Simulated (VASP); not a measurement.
Crystal: As.

```
As
1.0
     3.37479    0.00000    0.00000
    -1.68739    2.92265    0.00000
     0.00000    0.00000    4.35028
As
2
Direct
  0.33333 0.66667 0.78122
  0.66667 0.33333 0.21878
```

The cell was generated, and may not be a known phase.

```yaml
Program: VASP 6.6.1
Task: relaxation of cell and atoms
Functional: PBE
Potentials_or_basis: VASP PAW PBE potentials, release 64 (As)
Cutoff: 500 eV
k_mesh: 6 × 6 × 4
Occupations: gaussian, width 0.1 eV
Spin: no spin polarisation
```

At the start: pressure -3.3 GPa; volume 21.45 Å³/atom.

Q: How do energy, volume and symmetry change on relaxing?

A: Over 22 steps the energy falls by 405.9 meV/atom and the volume is 26.81 Å³/atom (+25.0 %); space group P-3m1 (No. 164, to 0.1 Å) before and after.

Step by step:
| step | energy change (eV) | largest force (eV/Å) | pressure (GPa) | volume (Å³) |
| --- | --- | --- | --- | --- |
| 1 | 0.0000 | 1.4896 | -3.34 | 42.91 |
| 2 | -0.3393 | 0.6747 | 5.54 | 40.10 |
| 3 | -0.3630 | 0.5797 | 8.14 | 39.51 |
| 4 | -0.3451 | 0.4238 | 14.05 | 38.32 |
| 5 | -0.3683 | 0.2796 | 9.89 | 39.13 |
| 6 | -0.5368 | 0.2356 | 9.79 | 40.63 |
| 7 | -0.5581 | 0.6599 | 9.42 | 41.29 |
| 8 | -0.6808 | 0.3084 | 2.16 | 44.90 |
| 9 | -0.6871 | 0.6016 | 0.04 | 46.29 |
| 10 | -0.6874 | 0.5570 | 0.38 | 46.06 |
| 11 | -0.7095 | 0.5272 | 0.06 | 46.69 |
| 12 | -0.7562 | 0.3326 | -0.72 | 48.58 |
| 13 | -0.7917 | 0.1114 | -0.56 | 52.40 |
| 14 | -0.7919 | 0.2023 | -0.49 | 53.02 |
| 15 | -0.8092 | 0.0260 | -0.25 | 52.80 |
| 16 | -0.8102 | 0.1088 | -0.13 | 52.72 |
| 17 | -0.8102 | 0.1015 | -0.14 | 52.72 |
| 18 | -0.8101 | 0.0678 | 0.61 | 52.44 |
| 19 | -0.8106 | 0.0207 | 0.21 | 52.59 |
| 20 | -0.8110 | 0.0017 | 0.18 | 52.85 |
| 21 | -0.8115 | 0.0431 | 0.09 | 53.39 |
| 22 | -0.8119 | 0.0050 | -0.07 | 53.63 |

Final structure:
```yaml
crystal:
  lattice:
    - [3.65339, 0.00000, 0.00000]
    - [-1.82670, 3.16393, 0.00000]
    - [0.00000, 0.00000, 4.63937]
  atoms:
    - { symbol: As, position: [0.33333, 0.66667, 0.85130] }
    - { symbol: As, position: [0.66667, 0.33333, 0.14870] }
```

Caveat: the k points lie up to 0.34 Å⁻¹ apart in the final cell; the volume moved by over 15 % at a fixed basis, so the end points are rough; this functional lacks dispersion, which binds layers or chains, so the pressure and a relaxed spacing across them are unreliable.

The PBE cell relaxation behind this (2 atoms in its input) needed 2 min (wall time) on one MPI rank of Intel Xeon 8481C. Command: `mpirun -np 1 vasp_std > vasp.out`. The host was shared with other jobs, which can slow a run.
